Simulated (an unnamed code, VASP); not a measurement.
**MgMoH4: VASP beside the unnamed code**

```
CELL_PARAMETERS angstrom
3.16503 0.00000 0.00000
0.00000 3.16503 0.00000
0.00000 0.00000 4.59540
ATOMIC_POSITIONS crystal
Mg 0.50000 0.50000 0.50000
H 0.50000 0.00000 0.22602
H 0.00000 0.50000 0.77398
H 0.50000 0.00000 0.77398
H 0.00000 0.50000 0.22602
Mo 0.00000 0.00000 0.00000
```

Alike in both runs: functional PBE; k mesh 4 × 4 × 4; occupations gaussian, width 0.1 eV; no spin polarisation.

The unnamed code relaxed the structure, and its values are those at the end. VASP's run is a single point on that final structure, the one shown.

|  | VASP | unnamed code |
| --- | --- | --- |
| version | VASP 6.6.1 | unnamed code |
| potentials or method | VASP PAW PBE potentials, release 64 (Mg, H, Mo_sv) | scalar-relativistic, plane waves, PAW |
| plane-wave cutoff (eV) | 520 | 420 |
| valence electrons in the cell | 20 | 28 |

The unnamed code gave:

- gap on the k mesh at the Fermi level (eV): none
- pressure (GPa): -0.1
- rms of the force components (eV/Å): 0.002

Problem. Which values does VASP return?

Solution. gap on the k mesh at the Fermi level (eV): none; pressure (GPa): -0.4; rms of the force components (eV/Å): 0.007.

A gap of «none» marks a metal or a gap that the smearing closes. VASP's potentials hold 20 valence electrons a cell and the unnamed code's 28, so a difference there can come from the potentials and not from the codes.

The k mesh is coarse, so the values compare programs but aren't converged.

Run times:

- unnamed code: 14 s of wall time on 1 thread of an Arm Neoverse V2, started by `dft run input.yaml --threads 1 --pin off --max-ram 2048MiB --backend cpu --events-out ev --progress --plain --runs-dir out`.

Each time is that of a single run on a host shared with other jobs, which can slow it. The unnamed code's time covers its whole relaxation, of 8 steps. The unnamed code was a development build. These times show the scale of the cost.
